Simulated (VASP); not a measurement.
# Fe (P6_3/mmc) in VASP: further runs, part 2 of 2

VASP 6.6.1. The steps go on from the part before.

### 4 Electric field gradients, PBE (volume scaled by 0.9405)

Input file INCAR:

```
SYSTEM = Fe
  PREC = Accurate
  ENCUT = 520
  EDIFF = 1E-8
  ISMEAR = -1
  SIGMA = 0.08
  LREAL = .False.
  LASPH = .True.
  NELM = 80
  ALGO = Normal
  ISIF = 2
  LWAVE = .False.
  LCHARG = .False.
  GGA = PE
  LEFG = .True.
  NBANDS = 15
```

Input file KPOINTS:

```
regular mesh
0
Gamma
  17 17 10
  0 0 0
```

Input file POSCAR:

```
Fe
1.0
    2.3848896599      0.0000000000      0.0000000000
   -1.1924448299      2.0653750307      0.0000000000
    0.0000000000      0.0000000000      3.7641728074
Fe
2
Direct
    0.3333333333      0.6666666667      0.2500000000
    0.6666666667      0.3333333333      0.7500000000
```

Potentials or basis: VASP PAW PBE potentials, release 64 (Fe).

Launch:

```
> cat potpaw_PBE.64/Fe/POTCAR > POTCAR
> mpirun -np 1 vasp_std > vasp.out
```

OUTCAR:

```text
SYSTEM = Fe
   PREC = Accurate
   ENCUT = 520
   EDIFF = 1E-8
   ISMEAR = -1
   LREAL = .False.
   LASPH = .True.
   NELM = 80
   ISIF = 2
   GGA = PE

 ion  position               nearest neighbor table
   1  0.333  0.667  0.250-   2 2.33   2 2.33   2 2.33   2 2.33   2 2.33   2 2.33
   2  0.667  0.333  0.750-   1 2.33   1 2.33   1 2.33   1 2.33   1 2.33   1 2.33

  LATTYP: Found a hexagonal cell.
 ALAT       =     2.3848896599
 C/A-ratio  =     1.5783425417

  Lattice vectors:

 A1 = (   2.3848896599,   0.0000000000,   0.0000000000)
 A2 = (  -1.1924448299,   2.0653750307,   0.0000000000)
[... 647 lines left out ...]
  free  energy   TOTEN  =       -16.1587464568 eV

  energy  without entropy=      -16.1096700635  energy(sigma->0) =      -16.13420826

 Electric field gradients (V/A^2)
---------------------------------------------------------------------
 ion       V_xx      V_yy      V_zz      V_xy      V_xz      V_yz
---------------------------------------------------------------------
   1       4.371     4.373    -8.744     0.001     0.000    -0.000
   2       4.371     4.373    -8.744     0.001    -0.000     0.000
---------------------------------------------------------------------

 Electric field gradients after diagonalization (V/A^2)
 (convention: |V_zz| > |V_xx| > |V_yy|)
----------------------------------------------------------------------
 ion       V_xx      V_yy      V_zz     asymmetry (V_yy - V_xx)/ V_zz
----------------------------------------------------------------------
   1       4.373     4.371    -8.744       0.000
   2       4.373     4.371    -8.744       0.000
----------------------------------------------------------------------

           NMR quadrupolar parameters

 Cq : quadrupolar parameter    Cq=e*Q*V_zz/h
 eta: asymmetry parameters     (V_yy - V_xx)/ V_zz
 Q  : nuclear electric quadrupole moment in mb (millibarn)
----------------------------------------------------------------------
 ion       Cq(MHz)       eta       Q (mb)
----------------------------------------------------------------------
   1      -0.021       0.000       1.000
   2      -0.021       0.000       1.000
----------------------------------------------------------------------
```

OSZICAR:

```text
N       E                     dE             d eps       ncg     rms          rms(c)
DAV:   1     0.761929606257E+02    0.76193E+02   -0.72464E+03  6084   0.146E+03
DAV:   2    -0.171273996963E+02   -0.93320E+02   -0.83215E+02  5940   0.247E+02
DAV:   3    -0.191221733434E+02   -0.19948E+01   -0.19275E+01  7207   0.523E+01
DAV:   4    -0.191341819089E+02   -0.12009E-01   -0.12007E-01  7067   0.346E+00
DAV:   5    -0.191343360317E+02   -0.15412E-03   -0.15412E-03  7298   0.388E-01    0.191E+01
DAV:   6    -0.163245104461E+02    0.28098E+01   -0.99751E+00  6682   0.696E+01    0.155E+00
DAV:   7    -0.162011856720E+02    0.12332E+00   -0.51511E-01  7256   0.140E+01    0.128E+00
DAV:   8    -0.161682152184E+02    0.32970E-01   -0.39432E-03  9087   0.909E-01    0.553E-01
DAV:   9    -0.161587786736E+02    0.94365E-02   -0.17954E-03  8618   0.488E-01    0.706E-02
DAV:  10    -0.161587477402E+02    0.30933E-04   -0.11445E-04  7624   0.177E-01    0.272E-02
DAV:  11    -0.161587444309E+02    0.33094E-05   -0.55627E-06  8004   0.527E-02    0.537E-03
DAV:  12    -0.161587459516E+02   -0.15207E-05   -0.26904E-07  6717   0.639E-03    0.191E-03
DAV:  13    -0.161587463703E+02   -0.41868E-06   -0.54623E-09  4882   0.149E-03    0.156E-04
DAV:  14    -0.161587464586E+02   -0.88371E-07   -0.16586E-09  3635   0.407E-04    0.572E-05
DAV:  15    -0.161587464568E+02    0.18529E-08   -0.18212E-10  3453   0.161E-04
   1 F= -.16158746E+02 E0= -.16134208E+02  d E =-.490764E-01
```

stdout:

```text
POSCAR found type information on POSCAR Fe
 POSCAR found :  1 types and       2 ions
 scaLAPACK will be used
 LDA part: xc-table for (Slater+PW92), standard interpolation
 POSCAR, INCAR and KPOINTS ok, starting setup
 FFT: planning ... GRIDC
 FFT: planning ... GRID_SOFT
 FFT: planning ... GRID
 WAVECAR not read
 entering main loop
ion   1

ion   2
```

Wall time 42 s (1 thread of Intel Xeon Platinum 8488C (Sapphire Rapids), shared host); peak memory 0.16 GiB.

What came out:

| Item | Value |
| --- | --- |
| Free energy | -16.1587 eV |
| Pressure | 33.6 GPa |
| Band gap on the k mesh | zero (band 8 reaches 9.00 eV, above the bottom of band 9 at 6.91 eV) |

Electric field gradients, principal values (V/Å²):
```csv
atom,least,middle,greatest (by size)
1 Fe,4.371,4.373,-8.744
2 Fe,4.371,4.373,-8.744
```

Caveat: the cell differs from its parent crystal (volume scaled by 0.9405); without QUAD_EFG the Cq values of the log hold for a quadrupole moment of 1 mb, not for the nuclei; the run has no spin polarisation.

### 5 Electric field gradients, PBE

This run uses another cell than the first one, of 9.86 Å³/atom, 1.010 times its volume.

Input file INCAR:

```
SYSTEM = Fe
PREC = Accurate ; ENCUT = 520
EDIFF = 1E-8 ; ISMEAR = -1
SIGMA = 0.08 ; LREAL = .FALSE.
LASPH = .TRUE. ; NELM = 100
ALGO = Normal ; ISIF = 2
LWAVE = .FALSE. ; LCHARG = .FALSE.
GGA = PE ; LEFG = .TRUE.
NBANDS = 15
```

Input file KPOINTS:

```
regular mesh
0
G
  17 17 10
  0 0 0
```

Input file POSCAR:

```
Fe
1.0
    2.4341575853      0.0000000000      0.0000000000
   -1.2170787927      2.1080423057      0.0000000000
    0.0000000000      0.0000000000      3.8419344700
Fe
2
Direct
    0.3333333333      0.6666666667      0.2500000000
    0.6666666667      0.3333333333      0.7500000000
```

Potentials or basis: VASP PAW PBE potentials, release 64 (Fe).

Launch:

```
> cat potpaw_PBE.64/Fe/POTCAR > POTCAR
> mpirun -np 1 vasp_std > vasp.out
```

OUTCAR:

```text
SYSTEM = Fe
   PREC = Accurate
   ENCUT = 520
   EDIFF = 1E-8
   ISMEAR = -1
   LREAL = .FALSE.
   LASPH = .TRUE.
   NELM = 100
   ISIF = 2
   GGA = PE

 ion  position               nearest neighbor table
   1  0.333  0.667  0.250-   2 2.38   2 2.38   2 2.38   2 2.38   2 2.38   2 2.38
   2  0.667  0.333  0.750-   1 2.38   1 2.38   1 2.38   1 2.38   1 2.38   1 2.38

  LATTYP: Found a hexagonal cell.
 ALAT       =     2.4341575853
 C/A-ratio  =     1.5783425417

  Lattice vectors:

 A1 = (   2.4341575853,   0.0000000000,   0.0000000000)
 A2 = (  -1.2170787927,   2.1080423057,   0.0000000000)
[... 647 lines left out ...]
  free  energy   TOTEN  =       -16.3141323375 eV

  energy  without entropy=      -16.2606458235  energy(sigma->0) =      -16.28738908

 Electric field gradients (V/A^2)
---------------------------------------------------------------------
 ion       V_xx      V_yy      V_zz      V_xy      V_xz      V_yz
---------------------------------------------------------------------
   1       3.913     3.913    -7.826     0.000     0.000    -0.000
   2       3.913     3.913    -7.826     0.000    -0.000     0.000
---------------------------------------------------------------------

 Electric field gradients after diagonalization (V/A^2)
 (convention: |V_zz| > |V_xx| > |V_yy|)
----------------------------------------------------------------------
 ion       V_xx      V_yy      V_zz     asymmetry (V_yy - V_xx)/ V_zz
----------------------------------------------------------------------
   1       3.913     3.913    -7.826       0.000
   2       3.913     3.913    -7.826       0.000
----------------------------------------------------------------------

           NMR quadrupolar parameters

 Cq : quadrupolar parameter    Cq=e*Q*V_zz/h
 eta: asymmetry parameters     (V_yy - V_xx)/ V_zz
 Q  : nuclear electric quadrupole moment in mb (millibarn)
----------------------------------------------------------------------
 ion       Cq(MHz)       eta       Q (mb)
----------------------------------------------------------------------
   1      -0.019       0.000       1.000
   2      -0.019       0.000       1.000
----------------------------------------------------------------------
```

OSZICAR:

```text
N       E                     dE             d eps       ncg     rms          rms(c)
DAV:   1     0.740847943157E+02    0.74085E+02   -0.72378E+03  6156   0.144E+03
DAV:   2    -0.174971280175E+02   -0.91582E+02   -0.81717E+02  5940   0.242E+02
DAV:   3    -0.194250072088E+02   -0.19279E+01   -0.18568E+01  7123   0.509E+01
DAV:   4    -0.194365270296E+02   -0.11520E-01   -0.11518E-01  7060   0.338E+00
DAV:   5    -0.194366750411E+02   -0.14801E-03   -0.14801E-03  7382   0.378E-01    0.178E+01
DAV:   6    -0.165176637862E+02    0.29190E+01   -0.11662E+01  6605   0.738E+01    0.223E+00
DAV:   7    -0.163536773554E+02    0.16399E+00   -0.74854E-01  7074   0.172E+01    0.108E+00
DAV:   8    -0.163254652528E+02    0.28212E-01   -0.48451E-03  8970   0.109E+00    0.511E-01
DAV:   9    -0.163141637568E+02    0.11301E-01   -0.19966E-03  9087   0.527E-01    0.741E-02
DAV:  10    -0.163141407819E+02    0.22975E-04   -0.15611E-04  7814   0.225E-01    0.330E-02
DAV:  11    -0.163141306806E+02    0.10101E-04   -0.10080E-05  7834   0.709E-02    0.406E-03
DAV:  12    -0.163141317756E+02   -0.10950E-05   -0.52592E-07  6619   0.859E-03    0.189E-03
DAV:  13    -0.163141321804E+02   -0.40477E-06   -0.50479E-09  5489   0.887E-04    0.282E-04
DAV:  14    -0.163141323411E+02   -0.16077E-06   -0.13130E-09  3691   0.377E-04    0.488E-05
DAV:  15    -0.163141323375E+02    0.36164E-08   -0.31271E-10  3509   0.251E-04
   1 F= -.16314132E+02 E0= -.16287389E+02  d E =-.534865E-01
```

stdout:

```text
POSCAR found type information on POSCAR Fe
 POSCAR found :  1 types and       2 ions
 scaLAPACK will be used
 LDA part: xc-table for (Slater+PW92), standard interpolation
 POSCAR, INCAR and KPOINTS ok, starting setup
 FFT: planning ... GRIDC
 FFT: planning ... GRID_SOFT
 FFT: planning ... GRID
 WAVECAR not read
 entering main loop
ion   1

ion   2
```

Run time: 41 s. Hardware: 1 thread of Intel Xeon Platinum 8488C (Sapphire Rapids), shared host; peak memory 0.16 GiB.

What came out:

| Item | Value |
| --- | --- |
| Free energy | -16.3141 eV |
| Pressure | 10.1 GPa |
| Band gap on the k mesh | zero (band 8 reaches 8.17 eV, above the bottom of band 9 at 6.26 eV) |

Electric field gradients, principal values (V/Å²):
```tsv
atom	least	middle	greatest (by size)
1 Fe	3.913	3.913	-7.826
2 Fe	3.913	3.913	-7.826
```

Caveat: without QUAD_EFG the Cq values of the log hold for a quadrupole moment of 1 mb, not for the nuclei; the run has no spin polarisation.

### 6 Summary

```tsv
cell	gap on the mesh (eV)	pressure (GPa)
a = 2.426, b = 2.426, c = 3.829 Å, angles 90.0, 90.0, 120.0°, 2 atoms	none	13.6
a = 2.458, b = 2.458, c = 3.842 Å, angles 90.0, 90.0, 120.0°, 2 atoms	none	3.9
a = 2.385, b = 2.385, c = 3.764 Å, angles 90.0, 90.0, 120.0°, 2 atoms	none	33.6
a = 2.434, b = 2.434, c = 3.842 Å, angles 90.0, 90.0, 120.0°, 2 atoms	none	10.1
```

Alike in all rows: task electric field gradients; level PBE; potentials or basis VASP PAW PBE potentials, release 64 (Fe); no spin polarisation; k mesh 17 × 17 × 10; cutoff (eV) 520; smearing fermi-dirac 0.08 eV.

Caveats: the run has no spin polarisation.

Absolute energies hang on the potentials; compare differences alone.
